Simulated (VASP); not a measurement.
# Re (Fd-3m) in VASP: single point with PBE

Aim: the single point of Re with PBE.

All numbers are computed with VASP 6.6.1; they aren't measurements. Logs are shortened: lines on timing, memory, paths and dates and some standing lists are left out, and cuts for length are marked.

**1. The cell of the first run**

The structure is cubic, space group Fd-3m (No. 227). Conventional cell: a = 5.614 Å, b = 5.614 Å, c = 5.614 Å, α = 90.00°, β = 90.00°, γ = 90.00°. Re (site symmetry -43m) has 4 Re at 2.43 Å within 3.2 Å.

This isn't the form of Re at room conditions, which is hcp.

**2. Single point, PBE**

Input file INCAR:

```
ALGO = Normal
EDIFF = 1E-6
ENCUT = 600
GGA = PE
GGA_COMPAT = F
ISIF = 2
ISMEAR = -1
LASPH = T
LCHARG = F
LREAL = F
LWAVE = F
NBANDS = 14
NELM = 120
PREC = Accurate
SIGMA = 0.05
```

Input file KPOINTS:

```
k-points
0
Gamma
  13 13 13
```

Input file POSCAR:

```
Re
1.0
    0.0000000000      2.8069054387      2.8069054387
    2.8069054387      0.0000000000      2.8069054387
    2.8069054387      2.8069054387      0.0000000000
Re
2
Direct
    1.0000000000      1.0000000000      1.0000000000
    0.2500000000      0.2500000000      0.2500000000
```

Potentials or basis: VASP PAW PBE potentials, release 64 (Re).

Command:

```bash
$ cat potpaw_PBE.64/Re/POTCAR > POTCAR
$ mpirun -np 1 vasp_std > vasp.out
```

OUTCAR:

```text
EDIFF = 1E-6
   ENCUT = 600
   GGA = PE
   ISIF = 2
   ISMEAR = -1
   LASPH = T
   LREAL = F
   NELM = 120
   PREC = Accurate

 ion  position               nearest neighbor table
   1  0.000  0.000  0.000-   2 2.43   2 2.43   2 2.43   2 2.43
   2  0.250  0.250  0.250-   1 2.43   1 2.43   1 2.43   1 2.43

  LATTYP: Found a face centered cubic cell.
 ALAT       =     5.6138108774

  Lattice vectors:

 A1 = (   0.0000000000,   2.8069054387,   2.8069054387)
 A2 = (   2.8069054387,   0.0000000000,   2.8069054387)
 A3 = (   2.8069054387,   2.8069054387,   0.0000000000)

Analysis of symmetry for initial positions (statically):
=====================================================================
 Subroutine PRICEL returns:
 Original cell was already a primitive cell.

 Routine SETGRP: Setting up the symmetry group for a
 face centered cubic supercell.

 Subroutine GETGRP returns: Found 48 space group operations
 (whereof 24 operations were pure point group operations)
 out of a pool of 48 trial point group operations.

The static configuration has the point symmetry T_d .
 The point group associated with its full space group is O_h .

Analysis of symmetry for dynamics (positions and initial velocities):
=====================================================================
 Subroutine PRICEL returns:
 Original cell was already a primitive cell.

 Routine SETGRP: Setting up the symmetry group for a
 face centered cubic supercell.

 Subroutine GETGRP returns: Found 48 space group operations
 (whereof 24 operations were pure point group operations)
 out of a pool of 48 trial point group operations.

The dynamic configuration has the point symmetry T_d .
 The point group associated with its full space group is O_h .

 Subroutine INISYM returns: Found 48 space group operations
 (whereof 24 operations are pure point group operations),
 and found     1 'primitive' translations

----------------------------------------------------------------------------------------

                                     Primitive cell

  volume of cell :      44.2296

  direct lattice vectors                    reciprocal lattice vectors
     0.000000000  2.806905439  2.806905439    -0.178132114  0.178132114  0.178132114
     2.806905439  0.000000000  2.806905439     0.178132114 -0.178132114  0.178132114
     2.806905439  2.806905439  0.000000000     0.178132114  0.178132114 -0.178132114

  length of vectors
[... 90 lines left out ...]
   POTIM  = 0.5000    time-step for ionic-motion
   TEBEG  =    0.0;   TEEND  =   0.0 temperature during run
   PSTRESS=    0.0 pullay stress
   NELECT =      14.0000    total number of electrons
   NUPDOWN=      -1.0000    fix difference up-down
   EMIN   =  10.00;   EMAX   =-10.00  energy-range for DOS
   EFERMI =   0.00;   METHOD = LEGACY
   ISMEAR =    -1;   SIGMA  =   0.05  broadening in eV -4-tet -1-fermi 0-gaus
   EFERMI_NEDOS =   21; number of points for ismear=-14 and -15
   IALGO  =     38    algorithm
   IMIX   =      4    mixing-type and parameters
     AMIX     =   0.40;   BMIX     =  1.00
     AMIX_MAG =   1.60;   BMIX_MAG =  1.00
  volume/ion in A,a.u.               =      22.11       149.24
  Fermi-wavevector in a.u.,A,eV,Ry     =   1.115697  2.108362 16.936267  1.244781
  Thomas-Fermi vector in A             =   2.252304
   LORBIT       =      0    0 simple, 1 ext, 2 COOP (PROOUT), +10 PAW based schemes
   GGA     = PE    functional components
   LHFCALC =     F    Hartree Fock is set to
   AEXX    =    0.0000 exact exchange contribution
   IVDW    =     0    specifies the selected vdW correction
   LEPSILON=     F    determine dielectric tensor
   LRPA    =     F    only Hartree local field effects (RPA)
 non-spin polarized calculation
  energy-cutoff  :      600.00
  volume of cell :       44.23
 maximum number of plane-waves:      1492
   NGX = 15   NGY = 15   NGZ = 15

 number of electron      14.0000001 magnetization

 Free energy of the ion-electron system (eV)
  ---------------------------------------------------
  ext. energy  EPLUGINS =         0.00000000
  ---------------------------------------------------
  free energy    TOTEN  =       -21.74362601 eV

  energy without entropy =      -21.73249514  energy(sigma->0) =      -21.73806058

 E-fermi :   3.5636     XC(G=0): -11.0888

 val. band max:        3.5582085674   @ k =   0.1538   0.0769   0.0000
 cond. band min:       3.5735095823   @ k =  -0.3846   0.2308   0.0769
 fundamental gap:      0.0153010149
 Fermi energy:         3.5636201733

 k-point     1 :       0.0000    0.0000    0.0000
  band No.  band energies     occupation
      1      -3.3145      2.00000
      2       0.5322      2.00000
      3       0.5322      2.00000
      4       1.3175      2.00000
      5       1.3175      2.00000
      6       1.3175      2.00000
      7       4.2529      0.00000
      8       4.2529      0.00000
      9       4.2529      0.00000
     10       7.7953      0.00000
     11       7.7953      0.00000
     12      14.8795      0.00000
     13      15.1255      0.00000
     14      16.4435      0.00000
[... 377 lines left out ...]
      1      -0.6688      2.00000
      2      -0.0641      2.00000
      3       0.6754      2.00000
      4       0.9840      2.00000
      5       1.3669      2.00000
      6       1.8415      2.00000
      7       3.0809      1.99987
      8       4.6209      0.00000
      9       5.2125      0.00000
     10       6.6771      0.00000
     11       7.4837      0.00000
     12       8.3689      0.00000
     13      12.3949      0.00000
     14      12.6631      0.00000

 [... further k-points ...]

------------------------ aborting loop because EDIFF is reached ----------------------------------------

  FORCE on cell =-STRESS in cart. coord.  units (eV):
  Direction    XX          YY          ZZ          XY          YZ          ZX
  --------------------------------------------------------------------------------------
  -------------------------------------------------------------------------------------
  Total        0.5447425      0.5447425      0.5447425      0.0000000     -0.0000000      0.0000000
  in kB       19.7327904     19.7327904     19.7327904      0.0000000     -0.0000000      0.0000000
  external PRESSURE =      19.7327904 kB  Pullay stress =       0.0000000 kB

 VOLUME and BASIS-vectors are now :
 -----------------------------------------------------------------------------
  energy-cutoff  :      600.00
  volume of cell :       44.23
      direct lattice vectors                 reciprocal lattice vectors
     0.000000000  2.806905439  2.806905439    -0.178132114  0.178132114  0.178132114
     2.806905439  0.000000000  2.806905439     0.178132114 -0.178132114  0.178132114
     2.806905439  2.806905439  0.000000000     0.178132114  0.178132114 -0.178132114

 POSITION                                       TOTAL-FORCE (eV/Angst)
 -----------------------------------------------------------------------------------
      0.00000      0.00000      0.00000         0.000000      0.000000      0.000000
      1.40345      1.40345      1.40345        -0.000000     -0.000000     -0.000000
 -----------------------------------------------------------------------------------
    total drift:                               -0.000000     -0.000000      0.000000

  FREE ENERGIE OF THE ION-ELECTRON SYSTEM (eV)
  ---------------------------------------------------
  free  energy   TOTEN  =       -21.7436260091 eV

  energy  without entropy=      -21.7324951431  energy(sigma->0) =      -21.73806058
```

Wall time 80 s (1 thread of Intel Xeon (Emerald Rapids), shared host); peak memory 0.21 GiB.

What came out:

| Property | Result |
| --- | --- |
| Free energy | -21.7436 eV |
| Pressure | 2.0 GPa |
| Band gap on the k mesh | zero (bands 7 and 8 overlap by 1.12 eV) |

Levels at points of the mesh, in eV from the Fermi level:
| k point | band 3 | band 4 | band 5 | band 6 | band 7 | band 8 | band 9 | band 10 | band 11 | band 12 |
| --- | --- | --- | --- | --- | --- | --- | --- | --- | --- | --- |
| (0.00, 0.00, 0.00) | -3.03 | -2.25 | -2.25 | -2.25 | 0.69 | 0.69 | 0.69 | 4.23 | 4.23 | 11.32 |

Caveat: spin-orbit coupling is left out, which moves the levels of the heavy elements.
